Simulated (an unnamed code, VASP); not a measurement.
## One calculation of Si2MoN4, two programs

```
N Si Mo
1.0
     2.89399    0.00000    0.00000
    -1.44699    2.50627    0.00000
     0.00000    0.00000   37.80000
N Si Mo
4 2 1
Direct
  0.33333 0.66667 0.18535
  0.66667 0.33333 0.24489
  0.66667 0.33333 0.31067
  0.33333 0.66667 0.37021
  0.66667 0.33333 0.19886
  0.66667 0.33333 0.35670
  0.00000 0.00000 0.27778
```

Alike in both runs: functional PBE; dispersion D3(BJ); k mesh 18 × 18 × 1; occupations gaussian, width 0.03 eV; no spin polarisation.

The unnamed code relaxed the structure, and its values are those at the end. VASP's run is a single point on that final structure, the one shown.

```csv
,VASP,unnamed code
version,VASP 6.6.1,unnamed code
potentials or method,"VASP PAW PBE potentials, release 64 (N, Si, Mo_sv)","scalar-relativistic, plane waves, PAW"
plane-wave cutoff (eV),520,420
valence electrons in the cell,42,42
```

|  | VASP | unnamed code | unnamed code less VASP |
| --- | --- | --- | --- |
| gap on the k mesh at the Fermi level (eV) | 1.78 | 1.78 | -0.004 |
| least direct gap on the mesh (eV) | 2.10 | 2.10 | -0.001 |
| rms of the force components (eV/Å) | 0.013 | 0.000 | -0.0132 |

The unnamed code's warnings: slab cell height set, structure snapped to symmetry.

Run times:

- unnamed code: 86 s of wall time on 4 threads of an Arm Neoverse V1, started by `dft run input.yaml --threads 4 --pin off --max-ram 10240MiB --backend cpu --events-out ev --progress --plain --runs-dir out`.

Each run was timed once on a host shared with other jobs, which can slow it. The unnamed code's time covers its whole relaxation, of 8 steps. The unnamed code was a development build. These times show the scale of the cost.
